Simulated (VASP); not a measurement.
Crystal: Li2Pt.

```xyz
3
Lattice="4.1860 0.0000 0.0000 -2.0930 3.6252 0.0000 0.0000 0.0000 2.6610" Properties=species:S:1:pos:R:3 pbc="T T T"
Li    0.1500    2.2668    1.4805
Li    2.0930    1.2084    1.3305
Pt    0.0000    0.0000    0.0000
```

```yaml
Program: VASP 6.6.1
Task: relaxation of the atoms
Functional: LDA
Potentials_or_basis: VASP PAW LDA potentials, release 64 (Li_sv, Pt)
Cutoff: 650 eV
k_mesh: 5 × 5 × 6
Occupations: fermi-dirac, width 0.05 eV
Spin: no spin polarisation
```

At the start: pressure -4.0 GPa; volume 13.46 Å³/atom.

Q: Where does the relaxation end?

A: Over 27 steps the energy falls by 29.5 meV/atom at a fixed cell; space group P1 (No. 1, to 0.1 Å) before, P-3m1 (No. 164, to 0.1 Å).

Step by step:
```tsv
step	energy change (eV)	largest force (eV/Å)	pressure (GPa)
1	0.0000	0.7897	-3.99
2	-0.0413	0.5587	-4.29
3	-0.0830	0.1461	-4.64
4	-0.0833	0.1374	-4.65
5	-0.0854	0.0977	-4.68
6	-0.0875	0.0204	-4.71
7	-0.0875	0.0203	-4.71
8	-0.0876	0.0142	-4.71
9	-0.0876	0.0118	-4.71
10	-0.0877	0.0077	-4.71
11	-0.0877	0.0080	-4.71
12	-0.0877	0.0081	-4.70
13	-0.0878	0.0094	-4.70
14	-0.0879	0.0139	-4.68
15	-0.0880	0.0255	-4.64
16	-0.0880	0.0497	-4.55
17	-0.0881	0.0336	-4.61
18	-0.0881	0.0334	-4.61
19	-0.0881	0.0327	-4.60
20	-0.0882	0.0312	-4.59
21	-0.0882	0.0282	-4.57
22	-0.0884	0.0237	-4.54
23	-0.0883	0.0227	-4.45
24	-0.0884	0.0233	-4.51
25	-0.0884	0.0188	-4.52
26	-0.0885	0.0054	-4.53
27	-0.0885	0.0025	-4.53
```

Final structure:
```
Li Pt
1.0
     4.18600    0.00000    0.00000
    -2.09300    3.62518    0.00000
     0.00000    0.00000    2.66100
Li Pt
2 1
Direct
  0.33836 0.65294 0.58172
  0.67179 0.31961 0.45561
  0.00500 0.98608 0.01904
```

Caveat: the k points lie up to 0.39 Å⁻¹ apart, too coarse for converged energies and pressures of a metal.

The LDA relaxation behind this (3 atoms in its input) took 4.3 min on one MPI rank of AMD EPYC 9R45 (Zen 5). Command: `mpirun -np 1 vasp_std > vasp.out`. The host was shared with other jobs, which can slow a run.
